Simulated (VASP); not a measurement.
# WS2 in VASP: notebook, part 2 of 2

VASP 6.6.1. Earlier steps stand in the parts before.

### Step 6. Single point, PBEsol

The input, INCAR:

```
ALGO = Normal
EDIFF = 1E-6
ENCUT = 520
GGA = PS
ISIF = 2
ISMEAR = 0
LASPH = True
LCHARG = False
LREAL = False
LWAVE = False
NBANDS = 20
NELM = 60
PREC = Accurate
SIGMA = 0.02
```

The input, KPOINTS:

```
k-points
0
Gamma
  12 12 2
```

The input, POSCAR:

```
WS2
1.0
    3.1457762204      0.0000000000      0.0000000000
   -1.5728881102      2.7243221215      0.0000000000
    0.0000000000      0.0000000000     16.9534209724
W S
1 2
Direct
    0.3333333333      0.6666666667      0.0000000000
    0.6666666667      0.3333333333      0.9075761481
    0.6666666667      0.3333333333      0.0924238519
```

Potentials or basis: VASP PAW PBE potentials, release 64 (W_sv, S).

The run is started by

```console
$ cat potpaw_PBE.64/W_sv/POTCAR potpaw_PBE.64/S/POTCAR > POTCAR
$ mpirun -np 1 vasp_std > vasp.out
```

OUTCAR:

```text
EDIFF = 1E-6
   ENCUT = 520
   GGA = PS
   ISIF = 2
   ISMEAR = 0
   LASPH = True
   LREAL = False
   NELM = 60
   PREC = Accurate

 ion  position               nearest neighbor table
   1  0.333  0.667  0.000-   2 2.40   3 2.40   2 2.40   3 2.40   2 2.40   3 2.40
   2  0.667  0.333  0.908-   1 2.40   1 2.40   1 2.40
   3  0.667  0.333  0.092-   1 2.40   1 2.40   1 2.40

  LATTYP: Found a hexagonal cell.
 ALAT       =     3.1457762204
 C/A-ratio  =     5.3892647743

  Lattice vectors:

 A1 = (   3.1457762204,   0.0000000000,   0.0000000000)
 A2 = (  -1.5728881102,   2.7243221215,   0.0000000000)
 A3 = (   0.0000000000,   0.0000000000,  16.9534209724)

Analysis of symmetry for initial positions (statically):
=====================================================================
 Subroutine PRICEL returns:
 Original cell was already a primitive cell.

 Routine SETGRP: Setting up the symmetry group for a
 hexagonal supercell.

 Subroutine GETGRP returns: Found 12 space group operations
 (whereof 12 operations were pure point group operations)
 out of a pool of 24 trial point group operations.

The static configuration has the point symmetry D_3h.

Analysis of symmetry for dynamics (positions and initial velocities):
=====================================================================
 Subroutine PRICEL returns:
 Original cell was already a primitive cell.

 Routine SETGRP: Setting up the symmetry group for a
 hexagonal supercell.

 Subroutine GETGRP returns: Found 12 space group operations
 (whereof 12 operations were pure point group operations)
 out of a pool of 24 trial point group operations.

The dynamic configuration has the point symmetry D_3h.

[... 107 lines left out ...]
   ISYM   =      2    0-nonsym 1-usesym 2-fastsym
   POTIM  = 0.5000    time-step for ionic-motion
   TEBEG  =    0.0;   TEEND  =   0.0 temperature during run
   PSTRESS=    0.0 pullay stress
   NELECT =      26.0000    total number of electrons
   NUPDOWN=      -1.0000    fix difference up-down
   EMIN   =  10.00;   EMAX   =-10.00  energy-range for DOS
   EFERMI =   0.00;   METHOD = LEGACY
   ISMEAR =     0;   SIGMA  =   0.02  broadening in eV -4-tet -1-fermi 0-gaus
   EFERMI_NEDOS =   21; number of points for ismear=-14 and -15
   IALGO  =     38    algorithm
   IMIX   =      4    mixing-type and parameters
     AMIX     =   0.40;   BMIX     =  1.00
     AMIX_MAG =   1.60;   BMIX_MAG =  1.00
  volume/ion in A,a.u.               =      48.43       326.83
  Fermi-wavevector in a.u.,A,eV,Ry     =   0.922539  1.743346 11.579622  0.851078
  Thomas-Fermi vector in A             =   2.048077
   LORBIT       =      0    0 simple, 1 ext, 2 COOP (PROOUT), +10 PAW based schemes
   GGA     = PS    functional components
   LHFCALC =     F    Hartree Fock is set to
   AEXX    =    0.0000 exact exchange contribution
   IVDW    =     0    specifies the selected vdW correction
   LEPSILON=     F    determine dielectric tensor
   LRPA    =     F    only Hartree local field effects (RPA)
 non-spin polarized calculation
 Gauss-broadening in eV      SIGMA  =   0.02
  energy-cutoff  :      520.00
  volume of cell :      145.29
 maximum number of plane-waves:      3942
 NGX is ok and might be reduce to    24
   NGX = 11   NGY = 11   NGZ = 63

 number of electron      25.9999998 magnetization

 Free energy of the ion-electron system (eV)
  ---------------------------------------------------
  ext. energy  EPLUGINS =         0.00000000
  ---------------------------------------------------
  free energy    TOTEN  =       -25.24904515 eV

  energy without entropy =      -25.24904515  energy(sigma->0) =      -25.24904515

 E-fermi :  -0.9677     XC(G=0):  -4.6024

 val. band max:       -1.1465078224   @ k =   0.3333   0.3333   0.0000
 cond. band min:       0.7944339006   @ k =   0.3333   0.3333   0.0000
 fundamental gap:      1.9409417230
 Fermi energy:        -0.9677407695

 k-point     1 :       0.0000    0.0000    0.0000
  band No.  band energies     occupation
      1     -75.0520      2.00000
      2     -39.3304      2.00000
      3     -39.1358      2.00000
      4     -39.1358      2.00000
      5     -16.0377      2.00000
      6     -14.3444      2.00000
[... 541 lines left out ...]
     19       6.0823      0.00000
     20       6.3337      0.00000

 [... further k-points ...]
[... 5 lines left out ...]
  --------------------------------------------------------------------------------------
  -------------------------------------------------------------------------------------
  Total        0.0352472      0.0352472      0.0365763     -0.0000000      0.0000000      0.0000000
  in kB        0.3886796      0.3886796      0.4033357     -0.0000000      0.0000000      0.0000000
  external PRESSURE =       0.3935650 kB  Pullay stress =       0.0000000 kB

 VOLUME and BASIS-vectors are now :
 -----------------------------------------------------------------------------
  energy-cutoff  :      520.00
  volume of cell :      145.29
      direct lattice vectors                 reciprocal lattice vectors
     3.145776220  0.000000000  0.000000000     0.317886566  0.183531894  0.000000000
    -1.572888110  2.724322122  0.000000000     0.000000000  0.367063789  0.000000000
     0.000000000  0.000000000 16.953420972     0.000000000  0.000000000  0.058985145

 POSITION                                       TOTAL-FORCE (eV/Angst)
 -----------------------------------------------------------------------------------
     -0.00000      1.81621      0.00000        -0.000000      0.000000      0.000000
      1.57289      0.90811     15.38652         0.000000     -0.000000     -0.020723
      1.57289      0.90811      1.56690         0.000000      0.000000      0.020723
 -----------------------------------------------------------------------------------
    total drift:                               -0.000000      0.000000     -0.000000

  FREE ENERGIE OF THE ION-ELECTRON SYSTEM (eV)
  ---------------------------------------------------
  free  energy   TOTEN  =       -25.2490451493 eV

  energy  without entropy=      -25.2490451493  energy(sigma->0) =      -25.24904515
```

OSZICAR:

```text
N       E                     dE             d eps       ncg     rms          rms(c)
DAV:   1     0.174988578062E+03    0.17499E+03   -0.13812E+04  1824   0.108E+03
DAV:   2    -0.134908305155E+02   -0.18848E+03   -0.18288E+03  1920   0.260E+02
DAV:   3    -0.263120405210E+02   -0.12821E+02   -0.12736E+02  2020   0.659E+01
[... 14 lines left out ...]
DAV:  18    -0.252490282401E+02   -0.39451E-04   -0.24879E-06  1492   0.588E-03    0.313E-03
DAV:  19    -0.252490407617E+02   -0.12522E-04   -0.84183E-07  1624   0.302E-03    0.310E-03
DAV:  20    -0.252490437937E+02   -0.30320E-05   -0.14185E-07  1448   0.135E-03    0.173E-03
DAV:  21    -0.252490449128E+02   -0.11191E-05   -0.56772E-08  1224   0.943E-04    0.489E-04
DAV:  22    -0.252490451493E+02   -0.23643E-06   -0.80058E-09  1116   0.394E-04
   1 F= -.25249045E+02 E0= -.25249045E+02  d E =-.314362E-38
```

Run time: 2.3 min. Hardware: 1 thread of AMD EPYC 9R45 (Zen 5), shared host; peak memory 0.26 GiB.

Results:

```
Free energy            : -25.2490 eV
Largest force          : 0.021 eV/Å
Band gap on the k mesh : 1.94 eV, direct
```

Forces on the atoms (eV/Å):
```
W    0.000  0.000  0.000
S    0.000  0.000 -0.021
S    0.000  0.000  0.021
```

Levels at points of the mesh, in eV from the valence-band top:
| k point | band 10 | band 11 | band 12 | band 13 | band 14 | band 15 | band 16 | band 17 |
| --- | --- | --- | --- | --- | --- | --- | --- | --- |
| (0.00, 0.00, 0.00) | -2.19 | -1.57 | -1.57 | -0.13 | 2.99 | 2.99 | 3.17 | 3.17 |
| (0.50, 0.00, 0.00) | -3.44 | -2.19 | -1.19 | -0.97 | 3.01 | 3.43 | 4.09 | 4.86 |
| (0.00, 0.00, 0.50) | -2.19 | -1.57 | -1.57 | -0.13 | 2.99 | 2.99 | 3.17 | 3.17 |
| (0.50, 0.00, 0.50) | -3.44 | -2.19 | -1.19 | -0.97 | 3.01 | 3.43 | 4.09 | 4.86 |

Caveat: the PAW data sets were made with another functional, which shifts forces and pressure a little; spin-orbit coupling is left out, which moves the levels of the heavy elements.

### Step 7. Summary

```tsv
task	cell	gap on the mesh (eV)	largest force (eV/Å)
single point	a = 3.146, b = 3.146, c = 16.953 Å, angles 90.0, 90.0, 120.0°, 3 atoms	1.94	0.02
relaxation of the atoms	atoms relaxed from a = 3.146, b = 3.146, c = 17.208 Å, angles 90.0, 90.0, 120.0°, 3 atoms	1.94	-
single point	a = 3.147, b = 3.147, c = 15.922 Å, angles 90.0, 90.0, 120.0°, 3 atoms	1.93	0.03
single point	a = 3.147, b = 3.147, c = 16.430 Å, angles 90.0, 90.0, 120.0°, 3 atoms	1.93	0.03
```

Alike in all rows: level PBEsol; potentials or basis VASP PAW PBE potentials, release 64 (W_sv, S); no spin polarisation; k mesh 12 × 12 × 2; cutoff (eV) 520; smearing gaussian 0.02 eV.

Caveats: the PAW data sets were made with another functional, which shifts forces and pressure a little; spin-orbit coupling is left out, which moves the levels of the heavy elements.

Absolute energies hang on the potentials; compare differences alone.
